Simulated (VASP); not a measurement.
A run of VASP 6.6.1:

POSCAR

```
LiSi16C16
1.0
   -4.3797050000      4.3797050000     -4.3797050000
    4.3797050000      4.3797050000      4.3797050000
    4.3797050000     -4.3797050000     -4.3797050000
Si C Li
16 16 1
Direct
   -0.0002904500      0.0009708600      0.7488935900
   -0.0002899000      0.2480908100      0.5017398100
   -0.0002954100      0.4994720800      0.2691874100
   -0.0002859100      0.7684444200      0.0002503300
    0.2468574400     -0.0020192700      0.4987708700
    0.2510728200      0.2523465800      0.2516334700
    0.2686509200      0.4994753200      0.0002473800
    0.2510843600      0.7508306100      0.7531020700
    0.4982071700     -0.0020281000      0.2474035800
    0.5011974300      0.2480928100      0.0002561500
    0.5011998800      0.4994763400      0.7488950100
    0.4982214100      0.7466112000      0.4987752100
    0.7483290100      0.0009522000      0.0002408300
    0.7307813700      0.2305363800      0.7313299200
    0.7483605300      0.4994947600      0.5017656700
    0.7525577300      0.7508359100      0.2516038600
   -0.0002894700      0.0080868600      0.0002636200
   -0.0002917000      0.2517462100      0.7525280200
   -0.0002859600      0.4994660100      0.5088344400
   -0.0002931300      0.7472132500      0.2479761300
    0.2497085900     -0.0005295000      0.7502701700
    0.2497034800      0.2494665000      0.5002578000
    0.2474487300      0.4994760400      0.2479835800
    0.2474360700      0.7472145700      0.0002503900
    0.4911324300     -0.0091145800      0.4916927600
    0.4997102700      0.2494820400      0.2502728700
    0.5082966300      0.4994598200      0.0002610400
    0.4997160200      0.7494669700      0.7502521300
    0.7496869700     -0.0005311600      0.2502480500
    0.7519844400      0.2517494500      0.0002678400
    0.7519839000      0.4994829400      0.7525276600
    0.7497214300      0.7494874600      0.5002560100
   -0.0002900500      0.4995174100      0.0002463900
```

File INCAR.step1:

```
PREC = Accurate
ENCUT = 720
ISMEAR = -1
SIGMA = 0.01
LREAL = Auto
LASPH = T
NELM = 120
NBANDS = 88
NELECT = 130.0
GGA = PE
ALGO = Normal
EDIFF = 1E-5
LWAVE = T
LCHARG = F
GGA_COMPAT = F
```

The input INCAR.step2:

```
PREC = Accurate
ENCUT = 720
EDIFF = 1E-6
ISMEAR = -1
SIGMA = 0.01
LREAL = Auto
LASPH = T
NELM = 120
ALGO = Normal
ISIF = 2
LWAVE = F
LCHARG = F
METAGGA = R2SCAN
LMIXTAU = T
NBANDS = 88
NELECT = 130.0
ISTART = 1
GGA_COMPAT = F
```

Contents of KPOINTS:

```
Automatic mesh
0
Gamma
  1 1 1
  0.25 0.25 0.25
```

Potentials or basis: VASP PAW PBE potentials, release 64 (Si, C, Li_sv).

Run with:

```bash
$ cat potpaw_PBE.64/Si/POTCAR potpaw_PBE.64/C/POTCAR potpaw_PBE.64/Li_sv/POTCAR > POTCAR
$ cp INCAR.step1 INCAR
$ mpirun -np 1 vasp_std > vasp.out
$ cp INCAR.step2 INCAR
$ mpirun -np 1 vasp_std > vasp.out
```

Hardware: 1 thread of Intel(R) Xeon(R) Processor (Emerald Rapids), on a shared host.

**Question.** Estimate the wall time of this run.

**Answer.** Wall time 7.1 min on 1 thread of Intel(R) Xeon(R) Processor (Emerald Rapids), on a shared host, peak memory 0.79 GiB. Counts: k points 1.
